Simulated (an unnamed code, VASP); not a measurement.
**One calculation of ZrO2, two programs**

Contents of POSCAR:

```
ZrO2
1.0
    3.5473316855      0.0000000000      0.0000000000
    0.0000000000      3.5473316855      0.0000000000
    0.0000000000      0.0000000000      5.1495489310
Zr O
2 4
Direct
    0.0000000000      0.0000000000      0.0000000000
    0.5000000000      0.5000000000      0.5000000000
    0.0000000000      0.5000000000      0.3032142039
    0.0000000000      0.5000000000      0.8032142039
    0.5000000000      0.0000000000      0.6967857961
    0.5000000000      0.0000000000      0.1967857961
```

The input INCAR.step1:

```
SYSTEM = ZrO2
  PREC = Accurate
  ENCUT = 580
  ISMEAR = 0
  SIGMA = 0.02
  LREAL = .FALSE.
  LASPH = .TRUE.
  NELM = 120
  GGA = PE
  ALGO = Normal
  EDIFF = 1E-5
  LWAVE = .TRUE.
  LCHARG = .FALSE.
  GGA_COMPAT = .FALSE.
  IBRION = 2
  EDIFFG = -0.01
  NELMIN = 4
  NSW = 100
  KPAR = 4
```

INCAR.step2

```
SYSTEM = ZrO2
  PREC = Accurate
  ENCUT = 580
  EDIFF = 1E-7
  ISMEAR = 0
  SIGMA = 0.02
  LREAL = .FALSE.
  LASPH = .TRUE.
  NELM = 120
  ALGO = Normal
  ISIF = 2
  LWAVE = .FALSE.
  LCHARG = .FALSE.
  METAGGA = R2SCAN
  LMIXTAU = .TRUE.
  IBRION = 2
  NSW = 60
  EDIFFG = -0.008
  ISTART = 1
  GGA_COMPAT = .FALSE.
  NELMIN = 4
  KPAR = 4
```

File KPOINTS:

```
regular mesh
0
G
  6 6 6
  0 0 0
```

Input for the unnamed code:

```yaml
crystal:
  lattice:
    - [3.5473316855, 0.0, 0.0]
    - [0.0, 3.5473316855, 0.0]
    - [0.0, 0.0, 5.149548931]
  atoms:
    - { symbol: Zr, position: [0.0, 0.0, 0.0] }
    - { symbol: Zr, position: [0.5, 0.5, 0.5] }
    - { symbol: O, position: [0.0, 0.5, 0.3032142039] }
    - { symbol: O, position: [0.0, 0.5, 0.8032142039] }
    - { symbol: O, position: [0.5, 0.0, 0.6967857961] }
    - { symbol: O, position: [0.5, 0.0, 0.1967857961] }
basis:
  ecutwfc: 500
kpoints:
  mp_grid: { grid: [6, 6, 6] }
hamiltonian:
  xc: r2scan
scf:
  occupations: { method: gaussian, width: 0.02 }
output:
  forces: true
  stress: true
  eigenvalues: true
relax:
  adjacent_minimum: "off"
  f_tol: 0.008
  max_steps: 40
```

Change from the starting cell: equal strain along all axes, cell held, atoms relaxed: -1.5 %.

Alike in both runs: task relaxation of the atoms; functional r2SCAN; k mesh 6 × 6 × 6; occupations gaussian, width 0.02 eV; no spin polarisation.

|  | VASP | unnamed code |
| --- | --- | --- |
| version | VASP 6.6.1 | unnamed code |
| potentials or method | VASP PAW PBE potentials, release 64 (Zr_sv, O) | scalar-relativistic, plane waves, PAW |
| plane-wave cutoff (eV) | 580 | 500 |
| valence electrons in the cell | 48 | 48 |

```tsv
	VASP	unnamed code	unnamed code less VASP
gap on the k mesh at the Fermi level, each at its own relaxed structure (eV)	4.63	4.66	+0.033
```

VASP's potentials were made for PBE, not for r2SCAN. The unnamed code's warnings: stress scf threshold loose.

Time and hardware:

- unnamed code: 46 s of wall time on 1 thread of an Arm Neoverse V2, started by `dft run input.yaml --threads 1 --pin off --max-ram 2560MiB --backend cpu --events-out ev --progress --plain --runs-dir out`.

Each time is that of a single run on a host shared with other jobs, which can slow it. The unnamed code's time covers its whole relaxation, of 4 steps. The unnamed code was a development build.
